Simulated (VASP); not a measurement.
# SbPb (Cmmm) in VASP: further runs, part 2 of 2

VASP 6.6.1.

### Step 5. Relaxation of cell and atoms, LDA, target pressure 10 GPa, at which the enthalpy is minimised

This run uses another cell than the first one, of 30.34 Å³/atom.

File INCAR:

```
SYSTEM = SbPb
PREC     = Accurate       ! precision mode
ENCUT    = 500            ! plane-wave cutoff, eV
EDIFF    = 1E-7           ! SCF threshold, eV
ISMEAR   = 0              ! smearing method
SIGMA    = 0.15           ! smearing width, eV
LREAL    = .FALSE.        ! projectors in reciprocal space
LASPH    = .TRUE.         ! aspherical terms in the spheres
NELM     = 120            ! most SCF steps
ALGO     = Normal         ! electronic algorithm
ISIF     = 3              ! what is computed and relaxed
LWAVE    = .FALSE.        ! write WAVECAR
LCHARG   = .FALSE.        ! write CHGCAR
IBRION   = 2              ! ionic algorithm
NSW      = 80             ! ionic steps
EDIFFG   = -0.05          ! ionic threshold
PSTRESS  = 100.0        
GGA_COMPAT= .FALSE.      
NELMIN   = 4
```

File KPOINTS:

```
Automatic mesh
0
G
  9 9 6
  0 0 0
```

File POSCAR:

```
SbPb
1.0
    2.0758210000     -2.6803290000      0.0000000000
    2.0758210000      2.6803290000      0.0000000000
    0.0000000000      0.0000000000      5.4534750000
Sb Pb
1 1
Direct
    0.5000000000      0.5000000000      0.5000000000
    0.0000000000      0.0000000000      0.0000000000
```

On the command line:

```
> cat potpaw_LDA.64/Sb/POTCAR potpaw_LDA.64/Pb_d/POTCAR > POTCAR
> mpirun -np 1 vasp_std > vasp.out
```

Run time: 2.8 min. Hardware: 1 thread of Intel Xeon 6975P-C (Granite Rapids), shared host; peak memory 0.23 GiB.

Results (log left out):

```
Free energy                                                : -8.7139 eV
Relaxed volume                                             : 24.24 Å³/atom
Relaxed cell                                               : a = 3.118 Å, b = 3.118 Å, c = 5.166 Å, α = 90.00°, β = 90.00°, γ = 105.15°
Space group after relaxing (to 0.1 Å)                      : Cmmm (No. 65)
Energy change on relaxing (the run minimises the enthalpy) : +48.0 meV/atom
Ionic steps                                                : 10
Pressure after relaxing                                    : 10.0 GPa
Band gap on the k mesh                                     : zero (an odd number of electrons rules out a gap without spin polarisation)
```

Stress tensor (GPa, compression positive):
```
 9.83  0.00  0.00
 0.00 10.09  0.00
 0.00  0.00  9.96
```

Step by step:
```csv
step,energy change (eV),largest force (eV/Å),pressure (GPa),volume (Å³)
1,0.0000,0.0000,-4.46,60.68
2,1.3832,0.0000,42.04,39.67
3,0.0755,0.0000,9.21,48.90
4,0.0929,0.0000,9.81,48.61
5,0.1069,0.0000,10.28,48.39
6,0.1059,0.0000,10.26,48.36
7,0.1073,0.0000,10.32,48.30
8,0.1078,0.0000,10.35,48.29
9,0.0786,0.0000,9.36,48.77
10,0.0960,0.0000,9.96,48.48
```

Final structure:
```xyz
2
Lattice="1.8949 -2.4763 0.0000 1.8949 2.4763 0.0000 0.0000 0.0000 5.1661" Properties=species:S:1:pos:R:3 pbc="T T T"
Sb    1.8949    0.0000    2.5830
Pb    0.0000    0.0000    0.0000
```

Levels at points of the mesh, in eV from the Fermi level:
```csv
k point,band 5,band 6,band 7,band 8,band 9,band 10,band 11,band 12,band 13
"(0.00, 0.00, 0.00)",-17.05,-13.71,-8.72,-5.85,2.50,3.98,7.36,7.44,7.62
"(0.00, 0.00, 0.50)",-17.05,-12.34,-12.05,0.04,0.90,3.52,4.69,5.64,6.66
```

Caveat: the cell is relaxed towards a set pressure, so the run minimises the enthalpy, not the energy; the volume moved by over 15 % at a fixed basis, so the end points are rough; spin-orbit coupling is left out, which moves the levels of the heavy elements; an odd number of electrons without spin polarisation forces a metal; a magnetic or distorted state may lie lower.

### Step 6. Relaxation of cell and atoms, LDA, target pressure 20 GPa, at which the enthalpy is minimised

This run uses another cell than the first one, of 30.34 Å³/atom.

File INCAR:

```
SYSTEM = SbPb
ALGO = Normal ; EDIFF = 1E-7
EDIFFG = -0.05 ; ENCUT = 500
GGA = CA ; GGA_COMPAT = .False.
IBRION = 2 ; ISIF = 3
ISMEAR = 0 ; LASPH = .True.
LCHARG = .False. ; LREAL = .False.
LWAVE = .False. ; NELM = 120
NELMIN = 4 ; NSW = 80
PREC = Accurate ; PSTRESS = 200.0
SIGMA = 0.15
```

File KPOINTS:

```
k-points
0
Gamma
  9 9 6
  0 0 0
```

POSCAR is that of step 5.

Potentials or basis: VASP PAW LDA potentials, release 64 (Sb, Pb_d).

On the command line:

```
> cat potpaw_LDA.64/Sb/POTCAR potpaw_LDA.64/Pb_d/POTCAR > POTCAR
> mpirun -np 1 vasp_std > vasp.out
```

Wall time 3.3 min (1 thread of Intel Xeon 6975P-C (Granite Rapids), shared host); peak memory 0.23 GiB.

Results (log left out):

| Quantity | Value |
| --- | --- |
| Free energy | -8.3576 eV |
| Relaxed volume | 22.29 Å³/atom |
| Relaxed cell | a = 3.040 Å, b = 3.040 Å, c = 5.007 Å, α = 90.00°, β = 90.00°, γ = 105.51° |
| Space group after relaxing (to 0.1 Å) | Cmmm (No. 65) |
| Energy change on relaxing (the run minimises the enthalpy) | +226.1 meV/atom |
| Ionic steps | 11 |
| Pressure after relaxing | 20.1 GPa |
| Band gap on the k mesh | zero (an odd number of electrons rules out a gap without spin polarisation) |

Stress tensor (GPa, compression positive):
```
19.80  0.00  0.00
 0.00 20.35  0.00
 0.00  0.00 20.18
```

The path:
| step | energy change (eV) | largest force (eV/Å) | pressure (GPa) | volume (Å³) |
| --- | --- | --- | --- | --- |
| 1 | 0.0000 | 0.0000 | -4.46 | 60.68 |
| 2 | 8.3479 | 0.0000 | 193.51 | 28.41 |
| 3 | 0.2672 | 0.0000 | 15.10 | 46.35 |
| 4 | 0.3607 | 0.0000 | 17.65 | 45.44 |
| 5 | 0.4534 | 0.0000 | 20.06 | 44.65 |
| 6 | 0.4180 | 0.0000 | 19.15 | 44.94 |
| 7 | 0.4186 | 0.0000 | 19.20 | 44.88 |
| 8 | 0.4222 | 0.0000 | 19.34 | 44.84 |
| 9 | 0.4970 | 0.0000 | 21.26 | 44.24 |
| 10 | 0.4554 | 0.0000 | 20.20 | 44.56 |
| 11 | 0.4522 | 0.0000 | 20.11 | 44.58 |

Final structure:
```cif
data_structure
_symmetry_space_group_name_H-M 'P 1'
_symmetry_Int_Tables_number 1
_cell_length_a 3.0399
_cell_length_b 3.0399
_cell_length_c 5.0068
_cell_angle_alpha 90.000
_cell_angle_beta 90.000
_cell_angle_gamma 105.507
_cell_volume 44.58
loop_
_atom_site_label
_atom_site_type_symbol
_atom_site_fract_x
_atom_site_fract_y
_atom_site_fract_z
_atom_site_occupancy
Sb1 Sb 0.50000 0.50000 0.50000 1
Pb1 Pb 0.00000 0.00000 0.00000 1
```

Levels at points of the mesh, in eV from the Fermi level:
```tsv
k point	band 7	band 8	band 9	band 10	band 11	band 12
(0.00, 0.00, 0.00)	-8.82	-6.44	2.63	4.14	7.58	7.68
(0.00, 0.00, 0.50)	-12.72	0.28	1.08	3.85	5.03	5.98
```

Caveat: the cell is relaxed towards a set pressure, so the run minimises the enthalpy, not the energy; the volume moved by over 15 % at a fixed basis, so the end points are rough; spin-orbit coupling is left out, which moves the levels of the heavy elements; an odd number of electrons without spin polarisation forces a metal; a magnetic or distorted state may lie lower.

### Step 7. Relaxation of cell and atoms, LDA, target pressure 30 GPa, at which the enthalpy is minimised

This run uses another cell than the first one, of 30.34 Å³/atom.

File INCAR:

```
PREC = Accurate
ENCUT = 500
EDIFF = 1E-7
ISMEAR = 0
SIGMA = 0.15
LREAL = False
LASPH = True
NELM = 120
ALGO = Normal
ISIF = 3
LWAVE = False
LCHARG = False
IBRION = 2
NSW = 80
EDIFFG = -0.05
PSTRESS = 300.0
GGA_COMPAT = False
NELMIN = 4
```

File KPOINTS:

```
regular mesh
0
Gamma
  9 9 6
```

POSCAR is that of step 6.

Potentials or basis: VASP PAW LDA potentials, release 64 (Sb, Pb_d).

On the command line:

```
> cat potpaw_LDA.64/Sb/POTCAR potpaw_LDA.64/Pb_d/POTCAR > POTCAR
> mpirun -np 1 vasp_std > vasp.out
```

OUTCAR:

```text
PREC = Accurate
   ENCUT = 500
   EDIFF = 1E-7
   ISMEAR = 0
   LREAL = False
   LASPH = True
   NELM = 120
   ISIF = 3
   IBRION = 2
   NSW = 80
   EDIFFG = -0.05
   PSTRESS = 300.0
   NELMIN = 4

 ion  position               nearest neighbor table
   1  0.500  0.500  0.500-   2 3.43   2 3.43   2 3.43   2 3.43   2 3.82   2 3.82   2 3.82   2 3.82

   2  0.000  0.000  0.000-   1 3.43   1 3.43   1 3.43   1 3.43   1 3.82   1 3.82   1 3.82   1 3.82

  LATTYP: Found a base centered orthorhombic cell.
 ALAT       =     4.1516420000
 B/A-ratio  =     1.2912139341
 C/A-ratio  =     1.3135706306

  Lattice vectors:

 A1 = (   2.0758210000,  -2.6803290000,   0.0000000000)
 A2 = (   2.0758210000,   2.6803290000,   0.0000000000)
 A3 = (   0.0000000000,   0.0000000000,   5.4534750000)

Analysis of symmetry for initial positions (statically):
=====================================================================
 Subroutine PRICEL returns:
 Original cell was already a primitive cell.

 Routine SETGRP: Setting up the symmetry group for a
 base centered orthorhombic supercell.

 Subroutine GETGRP returns: Found  8 space group operations
 (whereof  8 operations were pure point group operations)
 out of a pool of  8 trial point group operations.

The static configuration has the point symmetry D_2h.

Analysis of symmetry for dynamics (positions and initial velocities):
=====================================================================
 Subroutine PRICEL returns:
 Original cell was already a primitive cell.

 Routine SETGRP: Setting up the symmetry group for a
 base centered orthorhombic supercell.

 Subroutine GETGRP returns: Found  8 space group operations
 (whereof  8 operations were pure point group operations)
 out of a pool of  8 trial point group operations.

The dynamic configuration has the point symmetry D_2h.

 Subroutine INISYM returns: Found  8 space group operations
 (whereof  8 operations are pure point group operations),
 and found     1 'primitive' translations

----------------------------------------------------------------------------------------

[... 143 lines left out ...]

------------------------ aborting loop because EDIFF is reached ----------------------------------------

  FORCE on cell =-STRESS in cart. coord.  units (eV):
  Direction    XX          YY          ZZ          XY          YZ          ZX
  --------------------------------------------------------------------------------------
  -------------------------------------------------------------------------------------
  Total       -1.6915892     -1.7746167     -1.6068372     -0.0000000      0.0000000      0.0000000
  in kB      -44.6605580    -46.8526127    -42.4229757     -0.0000000      0.0000000      0.0000000
  external PRESSURE =    -344.6453821 kB  Pullay stress =     300.0000000 kB
[... 97 lines left out ...]
  energy  without entropy=       -8.8705306942  energy(sigma->0) =       -8.87812101

  enthalpy is  TOTEN    =         1.1444954656 eV   P V=       10.0302067823

 E-fermi :   9.6761     XC(G=0): -11.1220

 val. band max:        9.6698486685   @ k =   0.1111   0.1111   0.0000
 cond. band min:       9.6778953565   @ k =  -0.4444   0.4444   0.3333
 fundamental gap:      0.0080466880
 Fermi energy:         9.6761142809

 k-point     1 :       0.0000    0.0000    0.0000
  band No.  band energies     occupation
      1      -7.9198      2.00000
      2      -7.7463      2.00000
      3      -7.4138      2.00000
      4      -7.3513      2.00000
      5      -7.3371      2.00000
      6      -3.8954      2.00000
      7       1.2892      2.00000
      8       4.0328      2.00000
      9      11.7772      0.00000
     10      13.2545      0.00000
     11      16.7858      0.00000
     12      17.3852      0.00000
     13      17.4768      0.00000
[... 356 lines left out ...]
      2      -7.6248      2.00000
      3      -7.5626      2.00000
      4      -7.3713      2.00000
      5      -7.1142      2.00000
      6       1.5993      2.00000
      7       3.8832      2.00000
      8       4.2275      2.00000
      9       7.6808      2.00000
     10       8.7979      2.00000
     11       8.9093      2.00000
     12      11.1589      0.00000
     13      12.7138      0.00000

 [... further k-points ...]

[... ionic steps 4 to 10 ...]

--------------------------------------- Ionic step       11  -------------------------------------------

 number of electron      19.0000000 magnetization

------------------------ aborting loop because EDIFF is reached ----------------------------------------
[... 71 lines left out ...]
--------------------------------------- Ionic step       13  -------------------------------------------

 number of electron      18.9999999 magnetization

 Free energy of the ion-electron system (eV)
  ---------------------------------------------------
  ext. energy  EPLUGINS =         0.00000000
  ---------------------------------------------------
  free energy    TOTEN  =        -7.95469835 eV

  energy without entropy =       -7.94667188  energy(sigma->0) =       -7.95068512

 E-fermi :  12.1764     XC(G=0): -11.9068

 val. band max:       12.1527656561   @ k =   0.3333   0.1111   0.0000
 cond. band min:      12.1930202476   @ k =  -0.4444   0.2222   0.5000
 fundamental gap:      0.0402545915
 Fermi energy:        12.1764474193

 k-point     1 :       0.0000    0.0000    0.0000
  band No.  band energies     occupation
      1      -5.9671      2.00000
      2      -5.7567      2.00000
      3      -5.1841      2.00000
      4      -5.1139      2.00000
      5      -5.0854      2.00000
      6      -2.9780      2.00000
      7       3.2882      2.00000
      8       5.2926      2.00000
      9      14.9614      0.00000
     10      16.5176      0.00000
     11      19.9464      0.00000
     12      20.1854      0.00000
     13      21.6362      0.00000
[... 401 lines left out ...]
  energy  without entropy=       -7.9466718805  energy(sigma->0) =       -7.95068512

  enthalpy is  TOTEN    =        -0.0949686194 eV   P V=        7.8597297343

 reached required accuracy - stopping structural energy minimisation
```

CONTCAR:

```text
SbPb
   1.00000000000000
     1.7916588316064210   -2.3897636820202601    0.0000000000000000
     1.7916588316064210    2.3897636820202601    0.0000000000000000
     0.0000000000000000    0.0000000000000000    4.9018122542548648
  Sb              Pb
     1     1
Direct
     0.5000000000000000    0.5000000000000000    0.5000000000000000
     0.0000000000000000    0.0000000000000000    0.0000000000000000

  0.00000000E+00  0.00000000E+00  0.00000000E+00
  0.00000000E+00  0.00000000E+00  0.00000000E+00
```

Wall time 4.2 min (1 thread of Intel Xeon 6975P-C (Granite Rapids), shared host); peak memory 0.24 GiB.

Results:

```
Free energy                                                : -7.9547 eV
Relaxed volume                                             : 20.99 Å³/atom
Relaxed cell                                               : a = 2.987 Å, b = 2.987 Å, c = 4.902 Å, α = 90.00°, β = 90.00°, γ = 106.28°
Space group after relaxing (to 0.1 Å)                      : Cmmm (No. 65)
Energy change on relaxing (the run minimises the enthalpy) : +427.6 meV/atom
Ionic steps                                                : 13
Pressure after relaxing                                    : 30.0 GPa
Band gap on the k mesh                                     : zero (an odd number of electrons rules out a gap without spin polarisation)
```

Stress tensor (GPa, compression positive):
```
29.88  0.00  0.00
 0.00 29.85  0.00
 0.00  0.00 30.17
```

The path:
```tsv
step	energy change (eV)	largest force (eV/Å)	pressure (GPa)	volume (Å³)
1	0.0000	0.0000	-4.46	60.68
2	30.6628	0.0000	751.26	19.52
3	-0.0759	0.0000	1.80	53.57
4	0.0572	0.0000	8.56	49.24
5	1.1302	0.0000	36.29	40.71
6	0.8106	0.0000	28.82	42.29
7	0.8703	0.0000	30.24	41.96
8	0.8711	0.0000	30.37	41.90
9	0.8729	0.0000	30.42	41.89
10	0.8164	0.0000	29.08	42.19
11	0.8278	0.0000	29.34	42.13
12	0.8436	0.0000	29.70	42.04
13	0.8552	0.0000	29.96	41.98
```

Final structure:
```
Sb Pb
1.0
     1.79166   -2.38976    0.00000
     1.79166    2.38976    0.00000
     0.00000    0.00000    4.90181
Sb Pb
1 1
Cartesian
  1.7917 0.0000 2.4509
  0.0000 0.0000 0.0000
```

Caveat: the cell is relaxed towards a set pressure, so the run minimises the enthalpy, not the energy; the volume moved by over 15 % at a fixed basis, so the end points are rough; spin-orbit coupling is left out, which moves the levels of the heavy elements; an odd number of electrons without spin polarisation forces a metal; a magnetic or distorted state may lie lower.

### Step 8. Overview

```csv
task,cell,gap on the mesh (eV),pressure (GPa)
single point,"a = 3.112, b = 3.112, c = 5.189 Å, angles 90.0, 90.0, 105.7°, 2 atoms",none,10.2
single point,"a = 3.264, b = 3.264, c = 5.357 Å, angles 90.0, 90.0, 105.4°, 2 atoms",none,0.1
relaxation of cell and atoms,"relaxed from a = 3.390, b = 3.390, c = 5.453 Å, angles 90.0, 90.0, 104.5°, 2 atoms",none,-0.1
relaxation of cell and atoms,"relaxed to 10 GPa from a = 3.390, b = 3.390, c = 5.453 Å, angles 90.0, 90.0, 104.5°, 2 atoms",none,10.0
relaxation of cell and atoms,"relaxed to 20 GPa from a = 3.390, b = 3.390, c = 5.453 Å, angles 90.0, 90.0, 104.5°, 2 atoms",none,20.1
relaxation of cell and atoms,"relaxed to 30 GPa from a = 3.390, b = 3.390, c = 5.453 Å, angles 90.0, 90.0, 104.5°, 2 atoms",none,30.0
```

Alike in all rows: level LDA; potentials or basis VASP PAW LDA potentials, release 64 (Sb, Pb_d); no spin polarisation; k mesh 9 × 9 × 6; cutoff (eV) 500; smearing gaussian 0.15 eV.

Caveats: spin-orbit coupling is left out, which moves the levels of the heavy elements; an odd number of electrons without spin polarisation forces a metal; a magnetic or distorted state may lie lower; the cell is relaxed towards a set pressure, so the run minimises the enthalpy, not the energy (at least some runs); the volume moved by over 15 % at a fixed basis, so the end points are rough (at least some runs); the cell stands under pressure (at least some runs).

Absolute energies hang on the potentials; compare differences alone.

The gap in the log of VASP goes by the Fermi energy; the results here count the filled bands.